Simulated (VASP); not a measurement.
# Sc2GaN3 (P3m1) in VASP: relaxation of cell and atoms with PBE

Aim: the relaxation of cell and atoms of Sc2GaN3 with PBE.

Everything below comes from runs of VASP 6.6.1. Logs are shortened: lines on timing, memory, paths and dates and some standing lists are left out, and cuts for length are marked.

## 1. The cell of the first run

It takes space group P3m1 (No. 156, trigonal). The conventional cell has a = 3.300 Å, b = 3.300 Å, c = 8.700 Å, α = 90.00°, β = 90.00°, γ = 120.00°. Within 3.1 Å of Sc (site symmetry 3m) lie 6 N at 2.31 Å and 1 Ga at 2.78 Å. Within 3.1 Å of Sc (site symmetry 3m) lie 6 N at 2.31 Å. Ga (site symmetry 3m) has 4 N at 2.00 to 2.41 Å and 1 Sc at 2.78 Å within 2.8 Å. Within 3.1 Å of N (site symmetry 3m) lie 3 Sc at 2.31 Å and 3 Ga at 2.41 Å. Within 2.7 Å of N (site symmetry 3m) lie 1 Ga at 2.00 Å and 3 Sc at 2.31 Å. N (site symmetry 3m) has 6 Sc at 2.31 Å within 3.1 Å.

## 2. Relaxation of cell and atoms, PBE

Input file INCAR:

```
SYSTEM = Sc2GaN3
  PREC = Accurate
  ENCUT = 600
  EDIFF = 1E-7
  ISMEAR = 0
  SIGMA = 0.15
  LREAL = .False.
  LASPH = .True.
  NELM = 120
  ALGO = Normal
  ISIF = 3
  LWAVE = .False.
  LCHARG = .False.
  GGA = PE
  IBRION = 2
  NSW = 36
  EDIFFG = -0.08
  GGA_COMPAT = .False.
  NELMIN = 4
```

Input file KPOINTS:

```
Automatic mesh
0
Gamma
  4 4 2
  0 0 0
```

Input file POSCAR:

```
Sc2GaN3
1.0
    3.3000000000      0.0000000000      0.0000000000
   -1.6500000000      2.8578838300      0.0000000000
    0.0000000000      0.0000000000      8.7000000000
Sc Ga N
2 1 3
Direct
    0.0000000000      0.0000000000      0.1500000000
    0.3333333300      0.6666666700      0.4500000000
    0.0000000000      0.0000000000      0.8300000000
    0.3333333300      0.6666666700      0.0000000000
    0.0000000000      0.0000000000      0.6000000000
    0.6666666700      0.3333333300      0.3000000000
```

Potentials or basis: VASP PAW PBE potentials, release 64 (Sc_sv, Ga_d, N).

Started as:

```sh
$ cat potpaw_PBE.64/Sc_sv/POTCAR potpaw_PBE.64/Ga_d/POTCAR potpaw_PBE.64/N/POTCAR > POTCAR
$ mpirun -np 1 vasp_std > vasp.out
```

OUTCAR:

```text
SYSTEM = Sc2GaN3
   PREC = Accurate
   ENCUT = 600
   EDIFF = 1E-7
   ISMEAR = 0
   LREAL = .False.
   LASPH = .True.
   NELM = 120
   ISIF = 3
   GGA = PE
   IBRION = 2
   NSW = 36
   EDIFFG = -0.08
   NELMIN = 4

 ion  position               nearest neighbor table
   1  0.000  0.000  0.150-   4 2.31   6 2.31   4 2.31   6 2.31   6 2.31   4 2.31   3 2.78   2 3.23
                             2 3.23   2 3.23
   2  0.333  0.667  0.450-   6 2.31   5 2.31   6 2.31   5 2.31   5 2.31   6 2.31   1 3.23   1 3.23
                             1 3.23
   3  0.000  0.000  0.830-   5 2.00   1 2.78
   4  0.333  0.667  0.000-   1 2.31   1 2.31   1 2.31
   5  0.000  0.000  0.600-   3 2.00   2 2.31   2 2.31   2 2.31
   6  0.667  0.333  0.300-   2 2.31   1 2.31   2 2.31   1 2.31   1 2.31   2 2.31

  LATTYP: Found a hexagonal cell.
 ALAT       =     3.3000000000
 C/A-ratio  =     2.6363636364

  Lattice vectors:

 A1 = (   3.3000000000,   0.0000000000,   0.0000000000)
 A2 = (  -1.6500000000,   2.8578838300,   0.0000000000)
 A3 = (   0.0000000000,   0.0000000000,   8.7000000000)

Analysis of symmetry for initial positions (statically):
=====================================================================
 Subroutine PRICEL returns:
 Original cell was already a primitive cell.

 Routine SETGRP: Setting up the symmetry group for a
 hexagonal supercell.

 Subroutine GETGRP returns: Found  6 space group operations
 (whereof  6 operations were pure point group operations)
 out of a pool of 24 trial point group operations.

The static configuration has the point symmetry C_3v.

Analysis of symmetry for dynamics (positions and initial velocities):
=====================================================================
 Subroutine PRICEL returns:
 Original cell was already a primitive cell.

 Routine SETGRP: Setting up the symmetry group for a
 hexagonal supercell.

 Subroutine GETGRP returns: Found  6 space group operations
 (whereof  6 operations were pure point group operations)
 out of a pool of 24 trial point group operations.

The dynamic configuration has the point symmetry C_3v.

 Subroutine INISYM returns: Found  6 space group operations
 (whereof  6 operations are pure point group operations),
 and found     1 'primitive' translations

----------------------------------------------------------------------------------------

                                     Primitive cell
[... 84 lines left out ...]
   EDIFFG = -.8E-01   stopping-criterion for IOM
   NSW    =     36    number of steps for IOM
   IBRION =      2    ionic relax: 0-MD 1-quasi-New 2-CG
   NFREE  =      1    steps in history (QN), initial steepest desc. (CG)
   ISIF   =      3    stress and relaxation
   ISYM   =      2    0-nonsym 1-usesym 2-fastsym
   POTIM  = 0.5000    time-step for ionic-motion
   TEBEG  =    0.0;   TEEND  =   0.0 temperature during run
   PSTRESS=    0.0 pullay stress
   NELECT =      50.0000    total number of electrons
   NUPDOWN=      -1.0000    fix difference up-down
   EMIN   =  10.00;   EMAX   =-10.00  energy-range for DOS
   EFERMI =   0.00;   METHOD = LEGACY
   ISMEAR =     0;   SIGMA  =   0.15  broadening in eV -4-tet -1-fermi 0-gaus
   EFERMI_NEDOS =   21; number of points for ismear=-14 and -15
   IALGO  =     38    algorithm
   IMIX   =      4    mixing-type and parameters
     AMIX     =   0.40;   BMIX     =  1.00
     AMIX_MAG =   1.60;   BMIX_MAG =  1.00
  volume/ion in A,a.u.               =      13.67        92.28
  Fermi-wavevector in a.u.,A,eV,Ry     =   1.387945  2.622836 26.210144  1.926391
  Thomas-Fermi vector in A             =   2.512118
   LORBIT       =      0    0 simple, 1 ext, 2 COOP (PROOUT), +10 PAW based schemes
   GGA     = PE    functional components
   LHFCALC =     F    Hartree Fock is set to
   AEXX    =    0.0000 exact exchange contribution
   IVDW    =     0    specifies the selected vdW correction
   LEPSILON=     F    determine dielectric tensor
   LRPA    =     F    only Hartree local field effects (RPA)
 conjugate gradient relaxation of ions
 non-spin polarized calculation
 Gauss-broadening in eV      SIGMA  =   0.15
  energy-cutoff  :      600.00
  volume of cell :       82.05
 maximum number of plane-waves:      2783
 NGX is ok and might be reduce to    28

--------------------------------------- Ionic step        1  -------------------------------------------

 number of electron      50.0000008 magnetization

 Free energy of the ion-electron system (eV)
  ---------------------------------------------------
  ext. energy  EPLUGINS =         0.00000000
  ---------------------------------------------------
  free energy    TOTEN  =       -45.82093868 eV

  energy without entropy =      -45.80372595  energy(sigma->0) =      -45.81233232

------------------------ aborting loop because EDIFF is reached ----------------------------------------

  FORCE on cell =-STRESS in cart. coord.  units (eV):
  Direction    XX          YY          ZZ          XY          YZ          ZX
  --------------------------------------------------------------------------------------
  -------------------------------------------------------------------------------------
  Total       -4.9488935     -4.9488935    -14.1885114     -0.0000000     -0.0000000     -0.0000000
  in kB      -96.6364405    -96.6364404   -277.0573355     -0.0000000     -0.0000000     -0.0000000
  external PRESSURE =    -156.7767388 kB  Pullay stress =       0.0000000 kB
[... 101 lines left out ...]
  FREE ENERGIE OF THE ION-ELECTRON SYSTEM (eV)
  ---------------------------------------------------
  free  energy   TOTEN  =       -46.8484000537 eV

  energy  without entropy=      -46.8473047245  energy(sigma->0) =      -46.84785239

[... ionic steps 4 to 9 ...]

--------------------------------------- Ionic step       10  -------------------------------------------

 number of electron      49.9999996 magnetization

------------------------ aborting loop because EDIFF is reached ----------------------------------------
[... 75 lines left out ...]
--------------------------------------- Ionic step       12  -------------------------------------------

 number of electron      49.9999996 magnetization

 Free energy of the ion-electron system (eV)
  ---------------------------------------------------
  ext. energy  EPLUGINS =         0.00000000
  ---------------------------------------------------
  free energy    TOTEN  =       -47.62708445 eV

  energy without entropy =      -47.62708445  energy(sigma->0) =      -47.62708445

 E-fermi :   5.4932     XC(G=0): -11.4907

 val. band max:        4.6890549220   @ k =   0.0000   0.0000   0.0000
 cond. band min:       6.6690244004   @ k =   0.5000   0.0000   0.0000
 fundamental gap:      1.9799694784
 Fermi energy:         5.4932049497

 k-point     1 :       0.0000    0.0000    0.0000
  band No.  band energies     occupation
      1     -43.5099      2.00000
      2     -42.7691      2.00000
      3     -22.3443      2.00000
      4     -21.9439      2.00000
      5     -21.9439      2.00000
      6     -21.5194      2.00000
[... 286 lines left out ...]
  FREE ENERGIE OF THE ION-ELECTRON SYSTEM (eV)
  ---------------------------------------------------
  free  energy   TOTEN  =       -47.6270844467 eV

  energy  without entropy=      -47.6270844467  energy(sigma->0) =      -47.62708445

 reached required accuracy - stopping structural energy minimisation
```

OSZICAR:

```text
N       E                     dE             d eps       ncg     rms          rms(c)
DAV:   1     0.823642678791E+03    0.82364E+03   -0.25626E+04   480   0.247E+03
DAV:   2     0.951434654814E+02   -0.72850E+03   -0.71606E+03   520   0.754E+02
DAV:   3    -0.459728110470E+02   -0.14112E+03   -0.13663E+03   800   0.294E+02
[... 148 lines left out ...]
DAV:   5    -0.476270857849E+02    0.10234E-05   -0.26035E-05   666   0.464E-02    0.651E-03
DAV:   6    -0.476270848898E+02    0.89509E-06   -0.37528E-06   704   0.184E-02    0.353E-03
DAV:   7    -0.476270845695E+02    0.32032E-06   -0.63417E-07   608   0.793E-03    0.178E-03
DAV:   8    -0.476270844433E+02    0.12619E-06   -0.14166E-07   388   0.526E-03    0.487E-04
DAV:   9    -0.476270844467E+02   -0.33388E-08   -0.47296E-08   360   0.335E-03
  12 F= -.47627084E+02 E0= -.47627084E+02  d E =-.321167E-03
```

CONTCAR:

```text
Sc2GaN3
   1.00000000000000
     3.2170665343125440    0.0000000000000000   -0.0000000000000000
    -1.6085332671562720    2.7860613420859304    0.0000000000000000
     0.0000000000000000   -0.0000000000000000    8.0999044858988487
  Sc              Ga              N
     2     1     3
Direct
     0.0000000000000000    0.0000000000000000    0.1607408089175609
     0.3333333300000021    0.6666666699999979    0.4868654718662894
     0.0000000000000000    0.0000000000000000    0.8333756237193238
     0.3333333300000021    0.6666666699999979    0.9527720236020336
     0.0000000000000000    0.0000000000000000    0.6049768322515208
     0.6666666699999979    0.3333333300000021    0.2912692396432695

  0.00000000E+00  0.00000000E+00  0.00000000E+00
  0.00000000E+00  0.00000000E+00  0.00000000E+00
  0.00000000E+00  0.00000000E+00  0.00000000E+00
  0.00000000E+00  0.00000000E+00  0.00000000E+00
  0.00000000E+00  0.00000000E+00  0.00000000E+00
  0.00000000E+00  0.00000000E+00  0.00000000E+00
```

It took 7.2 min on 1 thread of Intel Xeon 8481C, shared host; peak memory 0.25 GiB.

Results:

* Free energy: -47.6271 eV
* Relaxed volume: 12.10 Å³/atom
* Relaxed cell: a = 3.217 Å, b = 3.217 Å, c = 8.100 Å, α = 90.00°, β = 90.00°, γ = 120.00°
* Space group after relaxing (to 0.1 Å): P3m1 (No. 156)
* Energy gained by relaxing: 301.0 meV/atom
* Ionic steps: 12
* Pressure after relaxing: 0.0 GPa
* Largest force after relaxing: 0.020 eV/Å
* Band gap on the k mesh: 1.98 eV (least direct gap 2.36 eV)

Forces in eV/Å, atoms in the order of the input:
```
Sc   0.000  0.000  0.018
Sc   0.000  0.000 -0.003
Ga   0.000  0.000  0.020
N    0.000  0.000 -0.003
N    0.000  0.000 -0.013
N    0.000  0.000 -0.019
```

The path:
```tsv
step	energy change (eV)	largest force (eV/Å)	pressure (GPa)	volume (Å³)
1	0.0000	2.6024	-15.68	82.05
2	-0.7925	2.9883	18.16	67.02
3	-1.0275	2.7147	4.16	71.24
4	-1.5674	1.8164	4.55	70.63
5	-1.6426	1.2653	5.99	70.32
6	-1.7651	0.4494	-4.83	74.84
7	-1.7928	0.3339	-1.94	73.42
8	-1.8027	0.3424	0.61	72.37
9	-1.8042	0.2211	-0.08	72.65
10	-1.8056	0.1358	0.29	72.45
11	-1.8058	0.0904	0.19	72.50
12	-1.8061	0.0197	-0.03	72.60
```

Final structure:
```
Sc Ga N
1.0
     3.21707    0.00000    0.00000
    -1.60853    2.78606    0.00000
     0.00000    0.00000    8.09990
Sc Ga N
2 1 3
Direct
  0.00000 0.00000 0.16074
  0.33333 0.66667 0.48687
  0.00000 0.00000 0.83338
  0.33333 0.66667 0.95277
  0.00000 0.00000 0.60498
  0.66667 0.33333 0.29127
```

Caveat: the k points lie up to 0.56 Å⁻¹ apart in the final cell.
